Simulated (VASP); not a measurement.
# Co in VASP: single point with PBE

Aim: the single point of Co with PBE.

Everything below comes from runs of VASP 6.6.1. Logs are shortened: lines on timing, memory, paths and dates and some standing lists are left out, and cuts for length are marked.

## Step 1: The cell of the first run

The cell holds a slab with vacuum, 5 atoms: a = 2.471 Å, b = 2.471 Å, c = 23.088 Å, α = 90.00°, β = 90.00°, γ = 120.00°.

## Step 2: Single point, PBE, collinear spin, ferromagnetic start

The input, INCAR:

```
PREC = Accurate ; ENCUT = 510
EDIFF = 1E-6 ; ISMEAR = -1
SIGMA = 0.05 ; LREAL = False
LASPH = True ; NELM = 200
ALGO = Normal ; ISIF = 2
LWAVE = False ; LCHARG = False
ISPIN = 2 ; MAGMOM = 2 2 2 2 2
LORBIT = 11 ; LMAXMIX = 4
LDIPOL = True ; IDIPOL = 3
DIPOL = 0.5 0.5 0.500 ; GGA = PE
NBANDS = 54 ; GGA_COMPAT = False
NELMDL = -8
```

The input, KPOINTS:

```
regular mesh
0
Gamma
  12 12 1
```

The input, POSCAR:

```
Co
1.0
    2.4705617809      0.0000000000      0.0000000000
   -1.2352808904      2.1395692639      0.0000000000
    0.0000000000      0.0000000000     23.0882338000
Co
5
Direct
    0.0000000000      0.0000000000      0.3248407854
    0.3333333300      0.6666666600      0.4124203927
    0.0000000000      0.0000000000      0.5000000000
    0.6666666700      0.3333333400      0.5875796073
    0.0000000000      0.0000000000      0.6751592146
```

Potentials or basis: VASP PAW PBE potentials, release 64 (Co_sv).

Started as:

```bash
> cat potpaw_PBE.64/Co_sv/POTCAR > POTCAR
> mpirun -np 1 vasp_std > vasp.out
```

OUTCAR:

```text
PREC = Accurate
   ENCUT = 510
   EDIFF = 1E-6
   ISMEAR = -1
   LREAL = False
   LASPH = True
   NELM = 200
   ISIF = 2
   ISPIN = 2
   LORBIT = 11
   GGA = PE
   NELMDL = -8

 ion  position               nearest neighbor table
   1  0.000  0.000  0.325-   2 2.47   2 2.47   2 2.47
   2  0.333  0.667  0.412-   1 2.47   3 2.47   1 2.47   3 2.47   1 2.47   3 2.47
   3  0.000  0.000  0.500-   2 2.47   4 2.47   4 2.47   2 2.47   4 2.47   2 2.47
   4  0.667  0.333  0.588-   3 2.47   5 2.47   3 2.47   5 2.47   3 2.47   5 2.47
   5  0.000  0.000  0.675-   4 2.47   4 2.47   4 2.47

  LATTYP: Found a hexagonal cell.
 ALAT       =     2.4705617809
 C/A-ratio  =     9.3453375578

  Lattice vectors:

 A1 = (   2.4705617809,   0.0000000000,   0.0000000000)
 A2 = (  -1.2352808904,   2.1395692639,   0.0000000000)
 A3 = (   0.0000000000,   0.0000000000,  23.0882338000)

Analysis of symmetry for initial positions (statically):
=====================================================================
 Subroutine PRICEL returns:
 Original cell was already a primitive cell.

 Routine SETGRP: Setting up the symmetry group for a
 hexagonal supercell.

 Subroutine GETGRP returns: Found 12 space group operations
 (whereof 12 operations were pure point group operations)
 out of a pool of 24 trial point group operations.

The static configuration has the point symmetry D_3d.

Analysis of symmetry for dynamics (positions and initial velocities):
=====================================================================
 Subroutine PRICEL returns:
 Original cell was already a primitive cell.

 Routine SETGRP: Setting up the symmetry group for a
 hexagonal supercell.

 Subroutine GETGRP returns: Found 12 space group operations
 (whereof 12 operations were pure point group operations)
 out of a pool of 24 trial point group operations.

The dynamic configuration has the point symmetry D_3d.

Analysis of structural, dynamic, and magnetic symmetry:
=====================================================================
 Subroutine PRICEL returns:
 Original cell was already a primitive cell.

 Routine SETGRP: Setting up the symmetry group for a
 hexagonal supercell.

 Subroutine GETGRP returns: Found 12 space group operations
 (whereof 12 operations were pure point group operations)
 out of a pool of 24 trial point group operations.

The overall configuration has the point symmetry D_3d.

 Subroutine INISYM returns: Found 12 space group operations
 (whereof 12 operations are pure point group operations),
 and found     1 'primitive' translations

----------------------------------------------------------------------------------------

                                     Primitive cell

  volume of cell :     122.0430

  direct lattice vectors                    reciprocal lattice vectors
     2.470561781  0.000000000  0.000000000     0.404766239  0.233691897  0.000000000
    -1.235280890  2.139569264  0.000000000     0.000000000  0.467383794  0.000000000
     0.000000000  0.000000000 23.088233800     0.000000000  0.000000000  0.043312105

  length of vectors
     2.470561781  2.470561781 23.088233800     0.467383794  0.467383794  0.043312105

  position of ions in fractional coordinates (direct lattice)
     0.000000000  0.000000000  0.324840785
     0.333333330  0.666666660  0.412420393
     0.000000000  0.000000000  0.500000000
     0.666666670  0.333333340  0.587579607
     0.000000000  0.000000000  0.675159215

  ion indices of the primitive-cell ions
   primitive index   ion index
                 1           1
                 2           2
                 3           3
                 4           4
                 5           5

----------------------------------------------------------------------------------------

 KPOINTS: regular mesh
[... 27 lines left out ...]
  0.166667 -0.000000  0.000000      6.000000
  0.250000  0.000000  0.000000      6.000000
  0.333333  0.000000  0.000000      6.000000
  0.416667  0.000000  0.000000      6.000000
[... 11 lines left out ...]
  0.333333  0.250000  0.000000     12.000000
  0.333333  0.333333  0.000000      2.000000
   k-points           NKPTS =     19   k-points in BZ     NKDIM =     19   number of bands    NBANDS=     54
   number of dos      NEDOS =    301   number of ions     NIONS =      5
   total plane-waves  NPLWV =  58320
   dimension x,y,z NGX =    18 NGY =   18 NGZ =  180
   dimension x,y,z NGXF=    36 NGYF=   36 NGZF=  360
   ions per type =               5
   NGX,Y,Z   is equivalent  to a cutoff of  12.11, 12.11, 12.96 a.u.
   NGXF,Y,Z  is equivalent  to a cutoff of  24.22, 24.22, 25.92 a.u.
 SYSTEM =  unknown system
   PREC   = accura    normal or accurate (medium, high low for compatibility)
   ISTART =      0    job   : 0-new  1-cont  2-samecut
   ICHARG =      2    charge: 1-file 2-atom 10-const
   ISPIN  =      2    spin polarized calculation?
   LNONCOLLINEAR =      F non collinear calculations
   LSORBIT =      F    spin-orbit coupling
   LASPH  =      T    aspherical Exc in radial PAW
   ENCUT  =  510.0 eV  37.48 Ry    6.12 a.u.   4.55  4.55 42.51*2*pi/ulx,y,z
   NELM   =    200;   NELMIN=  2; NELMDL= -8     # of ELM steps
   EDIFF  = 0.1E-05   stopping-criterion for ELM
   LREAL  =      F    real-space projection
   EDIFFG = 0.1E-04   stopping-criterion for IOM
   NSW    =      0    number of steps for IOM
   IBRION =     -1    ionic relax: 0-MD 1-quasi-New 2-CG
   NFREE  =      0    steps in history (QN), initial steepest desc. (CG)
   ISIF   =      2    stress and relaxation
   ISYM   =      2    0-nonsym 1-usesym 2-fastsym
   POTIM  = 0.5000    time-step for ionic-motion
   TEBEG  =    0.0;   TEEND  =   0.0 temperature during run
   PSTRESS=    0.0 pullay stress
   NELECT =      85.0000    total number of electrons
   NUPDOWN=      -1.0000    fix difference up-down
   EMIN   =  10.00;   EMAX   =-10.00  energy-range for DOS
   EFERMI =   0.00;   METHOD = LEGACY
   ISMEAR =    -1;   SIGMA  =   0.05  broadening in eV -4-tet -1-fermi 0-gaus
   EFERMI_NEDOS =   21; number of points for ismear=-14 and -15
   IALGO  =     38    algorithm
   IMIX   =      4    mixing-type and parameters
     AMIX     =   0.40;   BMIX     =  1.00
     AMIX_MAG =   1.60;   BMIX_MAG =  1.00
  volume/ion in A,a.u.               =      24.41       164.72
  Fermi-wavevector in a.u.,A,eV,Ry     =   1.451143  2.742263 28.651366  2.105816
  Thomas-Fermi vector in A             =   2.568674
   LORBIT       =     11    0 simple, 1 ext, 2 COOP (PROOUT), +10 PAW based schemes
   GGA     = PE    functional components
   LHFCALC =     F    Hartree Fock is set to
   AEXX    =    0.0000 exact exchange contribution
   IVDW    =     0    specifies the selected vdW correction
   LEPSILON=     F    determine dielectric tensor
   LRPA    =     F    only Hartree local field effects (RPA)
 spin polarized calculation
  energy-cutoff  :      510.00
  volume of cell :      122.04
 maximum number of plane-waves:      3238
   NGX =  9   NGY =  9   NGZ = 85

 number of electron      85.0000000 magnetization      10.0000000

 dipolmoment           0.000000      0.000000     -0.000000 electrons x Angstroem

 number of electron      84.9999828 magnetization       8.4300238

 dipolmoment           0.000000      0.000000      0.000000 electrons x Angstroem

 Free energy of the ion-electron system (eV)
  ---------------------------------------------------
  ext. energy  EPLUGINS =         0.00000000
  ---------------------------------------------------
  free energy    TOTEN  =       -34.10607724 eV

  energy without entropy =      -34.05864316  energy(sigma->0) =      -34.08236020

 E-fermi :   2.6708     XC(G=0):  -6.9893

 val. band max:        2.6531525322   @ k =   0.0000   0.0000   0.0000
 cond. band min:       2.6856085162   @ k =   0.4167   0.1667   0.0000
 fundamental gap:      0.0324559840
 Fermi energy:         2.6708290453

 spin component 1

 k-point     1 :       0.0000    0.0000    0.0000
  band No.  band energies     occupation
      1     -93.5279      1.00000
      2     -93.5205      1.00000
      3     -93.4659      1.00000
      4     -93.3777      1.00000
      5     -93.3777      1.00000
      6     -56.9058      1.00000
[... 1072 lines left out ...]
     53       9.4075      0.00000
     54      11.8955      0.00000
 Fermi energy:         2.6708290453

 spin component 2

 k-point     1 :       0.0000    0.0000    0.0000
  band No.  band energies     occupation
      1     -91.4142      1.00000
      2     -91.3840      1.00000
      3     -91.3683      1.00000
      4     -91.2135      1.00000
      5     -91.2134      1.00000
      6     -54.8384      1.00000
[... 1072 lines left out ...]
     53      10.0971      0.00000
     54      12.4293      0.00000

------------------------ aborting loop because EDIFF is reached ----------------------------------------

 vacuum level on the upper side and lower side of the slab       (xc-potential included)        -0.003        -0.003

  FORCE on cell =-STRESS in cart. coord.  units (eV):
  Direction    XX          YY          ZZ          XY          YZ          ZX
  --------------------------------------------------------------------------------------
  -------------------------------------------------------------------------------------
  Total       -1.1599444     -1.1599444     -1.6342688     -0.0000000      0.0000000      0.0000000
  in kB      -15.2277233    -15.2277233    -21.4546425     -0.0000000      0.0000000      0.0000000
  external PRESSURE =     -17.3033630 kB  Pullay stress =       0.0000000 kB

 VOLUME and BASIS-vectors are now :
 -----------------------------------------------------------------------------
  energy-cutoff  :      510.00
  volume of cell :      122.04
      direct lattice vectors                 reciprocal lattice vectors
     2.470561781  0.000000000  0.000000000     0.404766239  0.233691897  0.000000000
    -1.235280890  2.139569264  0.000000000     0.000000000  0.467383794  0.000000000
     0.000000000  0.000000000 23.088233800     0.000000000  0.000000000  0.043312105

 POSITION                                       TOTAL-FORCE (eV/Angst)
 -----------------------------------------------------------------------------------
      0.00000      0.00000      7.50000        -0.000000     -0.000000      0.283153
      0.00000      1.42638      9.52206        -0.000000      0.000000     -0.422370
      0.00000      0.00000     11.54412        -0.000000      0.000000      0.000000
      1.23528      0.71319     13.56618         0.000000     -0.000000      0.422370
      0.00000      0.00000     15.58823        -0.000000      0.000000     -0.283153
 -----------------------------------------------------------------------------------
    total drift:                                0.000000      0.000000      0.000000

  FREE ENERGIE OF THE ION-ELECTRON SYSTEM (eV)
  ---------------------------------------------------
  free  energy   TOTEN  =       -34.1060772360 eV

  energy  without entropy=      -34.0586431645  energy(sigma->0) =      -34.08236020

 vacuum level on the upper side and lower side of the slab         7.677         7.677

 total charge

# of ion       s       p       d       tot
------------------------------------------
    1        2.249   6.085   6.683  15.017
    2        2.248   6.120   6.682  15.051
    3        2.251   6.120   6.685  15.057
    4        2.248   6.120   6.682  15.051
    5        2.249   6.085   6.683  15.017
--------------------------------------------------
tot         11.244  30.531  33.417  75.192

 magnetization (x)

# of ion       s       p       d       tot
------------------------------------------
    1       -0.002  -0.011   1.790   1.777
    2       -0.004  -0.013   1.755   1.737
    3       -0.003  -0.013   1.705   1.689
    4       -0.004  -0.013   1.755   1.737
    5       -0.002  -0.011   1.790   1.777
--------------------------------------------------
tot         -0.015  -0.062   8.794   8.716
```

It took 5.8 min on 1 thread of AMD EPYC 9R45 (Zen 5), shared host; peak memory 0.33 GiB.

Results:

| Quantity | Value |
| --- | --- |
| Free energy | -34.1061 eV |
| Largest force | 0.422 eV/Å |
| Net moment | 8.43 μB per cell |
| Site moments | Co +1.78, +1.74, +1.69 (each value once) μB |
| Valence electrons inside the program's atomic spheres | Co 15.02, 15.05, 15.06 (each value once) |

Forces in eV/Å, atoms in the order of the input:
```
Co   0.000  0.000  0.283
Co   0.000  0.000 -0.422
Co   0.000  0.000  0.000
Co   0.000  0.000  0.422
Co   0.000  0.000 -0.283
```
